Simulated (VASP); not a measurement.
**NiGe3O4: relaxation of cell and atoms with PBE**

The system is NiGe3O4.

```xyz
8
Lattice="0.0000 3.7665 3.7665 3.7665 0.0000 3.7665 3.7665 3.7665 0.0000" Properties=species:S:1:pos:R:3 pbc="T T T"
Ni    3.7665    3.7665    3.7665
Ge    0.0000    0.0000    0.0000
Ge    1.8833    1.8833    1.8833
Ge    5.6498    5.6498    5.6498
O     0.9284    0.9284    0.9284
O     2.8382    2.8382    0.9284
O     2.8382    0.9284    2.8382
O     0.9284    2.8382    2.8382
```

The cell was generated, and may not be a known phase.

| Item | Value |
| --- | --- |
| Program | VASP 6.6.1 |
| Task | relaxation of cell and atoms |
| Functional | PBE |
| Potentials or basis | VASP PAW PBE potentials, release 64 (Ni, Ge_d, O) |
| Cutoff | 600 eV |
| k mesh | 3 × 3 × 3 |
| Occupations | gaussian, width 0.15 eV |
| Spin | collinear spin, ferromagnetic start |
| Starting moments | [2.0, 0.0, 0.0, 0.0, 0.0, 0.0, 0.0, 0.0] μB |
| Dipole correction | no |
| Further INCAR settings | ALGO = Normal; EDIFF = 1e-07; IBRION = 2; EDIFFG = -0.08; NSW = 36; ISIF = 3 |

```json
{
  "Relaxed volume": "16.21 Å³/atom",
  "Relaxed cell": "a = 5.681 Å, b = 5.681 Å, c = 5.681 Å, α = 60.00°, β = 60.00°, γ = 60.00°",
  "Space group after relaxing (to 0.1 Å)": "F-43m (No. 216)",
  "Energy gained by relaxing": "239.6 meV/atom",
  "Ionic steps": "9",
  "Pressure after relaxing": "0.0 GPa",
  "Largest force after relaxing": "0.024 eV/Å",
  "Band gap on the k mesh": "0.30 eV (least direct gap 0.39 eV)",
  "Net moment": "0.00 μB per cell",
  "Valence electrons inside the program's atomic spheres": "Ni 8.82; Ge 12.71, 12.70, 11.96; O 5.12"
}
```

Forces in eV/Å, atoms in the order of the input:
```
Ni   0.000  0.000  0.000
Ge   0.000  0.000  0.000
Ge   0.000  0.000  0.000
Ge   0.000  0.000  0.000
O   -0.014 -0.014 -0.014
O    0.014  0.014 -0.014
O    0.014 -0.014  0.014
O   -0.014  0.014  0.014
```

The path:
| step | energy change (eV) | largest force (eV/Å) | pressure (GPa) | volume (Å³) |
| --- | --- | --- | --- | --- |
| 1 | 0.0000 | 2.4640 | 30.92 | 106.87 |
| 2 | -0.5073 | 3.1363 | -5.59 | 151.91 |
| 3 | -1.6646 | 2.6654 | 3.90 | 126.04 |
| 4 | -1.4278 | 2.3135 | -4.66 | 140.66 |
| 5 | -1.9095 | 0.1823 | -1.18 | 131.39 |
| 6 | -1.9098 | 0.2390 | -1.09 | 131.24 |
| 7 | -1.9097 | 0.2785 | -1.01 | 131.13 |
| 8 | -1.9156 | 0.0945 | 0.51 | 129.04 |
| 9 | -1.9170 | 0.0237 | 0.04 | 129.67 |

Final structure:
```xyz
8
Lattice="0.0000 4.0174 4.0174 4.0174 0.0000 4.0174 4.0174 4.0174 0.0000" Properties=species:S:1:pos:R:3 pbc="T T T"
Ni    4.0174    4.0174    4.0174
Ge    0.0000    0.0000    0.0000
Ge    2.0087    2.0087    2.0087
Ge    6.0260    6.0260    6.0260
O     1.0043    1.0043    1.0043
O     3.0131    3.0131    1.0043
O     3.0131    1.0043    3.0131
O     1.0043    3.0131    3.0131
```

Levels at points of the mesh, in eV from the valence-band top:
Spin up:
```csv
k point,band 36,band 37,band 38,band 39,band 40,band 41
"(0.00, 0.00, 0.00)",-0.39,-0.06,-0.06,0.71,0.71,0.71
```
Spin down:
```csv
k point,band 36,band 37,band 38,band 39,band 40,band 41
"(0.00, 0.00, 0.00)",-0.39,-0.06,-0.06,0.71,0.71,0.71
```

Run time: 30 min on 1 thread of Oxide Virtual Turin-like Processor, on a shared host, peak memory 0.4 GiB.

Caveat: the k points lie up to 0.45 Å⁻¹ apart in the final cell; the volume moved by over 15 % at a fixed basis, so the end points are rough; the moments typed at the start vanished in this run; an odd mesh through Γ misses points on the zone boundary, where band edges can lie.
